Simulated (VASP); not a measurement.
Input of a VASP 6.6.1 run:

POSCAR

```
CdS
1.0
    4.1688381000      0.0000000000      0.0000000000
   -2.0844190500      3.6103197000      0.0000000000
    0.0000000000      0.0000000000      6.7796174100
Cd S
2 2
Direct
    0.6666666700      0.3333333300      0.5002243700
    0.3333333300      0.6666666700      0.0002243700
    0.6666666700      0.3333333300      0.8767756300
    0.3333333300      0.6666666700      0.3767756300
```

File INCAR.step1:

```
SYSTEM = CdS
PREC = Accurate
ENCUT = 550
ISMEAR = 0
SIGMA = 0.1
LREAL = .FALSE.
LASPH = .TRUE.
NELM = 120
NBANDS = 26
GGA = PE
ALGO = Normal
EDIFF = 1E-5
LWAVE = .TRUE.
LCHARG = .FALSE.
GGA_COMPAT = .FALSE.
```

File INCAR.step2:

```
SYSTEM = CdS
PREC = Accurate
ENCUT = 550
EDIFF = 1E-6
ISMEAR = 0
SIGMA = 0.1
LREAL = .FALSE.
LASPH = .TRUE.
NELM = 120
ALGO = Normal
ISIF = 2
LWAVE = .FALSE.
LCHARG = .TRUE.
METAGGA = R2SCAN
LMIXTAU = .TRUE.
LUSE_VDW = .TRUE.
IVDW_NL = 2
BPARAM = 11.95
CPARAM = 0.0093
LELF = .TRUE.
LVHAR = .TRUE.
NBANDS = 26
ISTART = 1
GGA_COMPAT = .FALSE.
```

File KPOINTS:

```
regular mesh
0
G
  6 6 4
  0 0 0
```

Potentials or basis: VASP PAW PBE potentials, release 64 (Cd, S).

Run with:

```console
$ cat potpaw_PBE.64/Cd/POTCAR potpaw_PBE.64/S/POTCAR > POTCAR
$ cp INCAR.step1 INCAR
$ mpirun -np 1 vasp_std > vasp.out
$ cp INCAR.step2 INCAR
$ mpirun -np 1 vasp_std > vasp.out
```

(1) What does it give for the band gap on the k mesh?

(2) Predict the pressure.

(3) Predict the largest force.

## Answers

(1) 1.56 eV.

(2) -0.8 GPa.

(3) 0.004 eV/Å.

Caveat: the PAW data sets were made with another functional, which shifts forces and pressure a little.

Time and hardware: the VASP run behind this (4 atoms in its input) took 4 min of wall time on one MPI rank of Intel Xeon (Emerald Rapids). The host was shared with other jobs.
